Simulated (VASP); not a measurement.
Al2BAs3, 6 atoms in the cell. The structure is trigonal, space group R-3m (No. 166). The conventional cell has a = 5.496 Å, b = 5.496 Å, c = 12.053 Å, α = 90.00°, β = 90.00°, γ = 120.00°. Al (site symmetry 3m) has 9 As at 2.93 to 3.16 Å and 4 Al at 3.11 to 3.30 Å and 3 B at 3.21 Å within 3.9 Å. B (site symmetry -3m) has 6 As at 2.56 Å and 6 Al at 3.21 Å within 3.4 Å. As (site symmetry 2/m) has 2 B at 2.56 Å and 4 As at 2.75 Å and 6 Al at 2.93 to 3.16 Å within 3.4 Å. The cell was generated, and may not be a known phase.

* Program: VASP 6.6.1
* Task: relaxation of cell and atoms
* Functional: PBE
* Potentials or basis: VASP PAW PBE potentials, release 64 (Al, B, As)
* Cutoff: 600 eV
* k mesh: 12 × 12 × 12
* Occupations: gaussian, width 0.1 eV
* Spin: no spin polarisation
* Dipole correction: no
* Further INCAR settings: ALGO = Normal; EDIFF = 1e-07; IBRION = 2; EDIFFG = -0.01; NSW = 100; ISIF = 3

Potentials or basis: VASP PAW PBE potentials, release 64 (Al, B, As).

The run is started by

```bash
$ cat potpaw_PBE.64/Al/POTCAR potpaw_PBE.64/B/POTCAR potpaw_PBE.64/As/POTCAR > POTCAR
$ mpirun -np 1 vasp_std > vasp.out
```

Hardware: 1 thread of Intel(R) Xeon(R) Platinum 8488C (Sapphire Rapids), on a shared host.

Estimate the wall time of this run.

Wall time 55 min on 1 thread of Intel(R) Xeon(R) Platinum 8488C (Sapphire Rapids), on a shared host, peak memory 0.57 GiB. Counts: scf iterations 102, k points 189, ion steps 12.
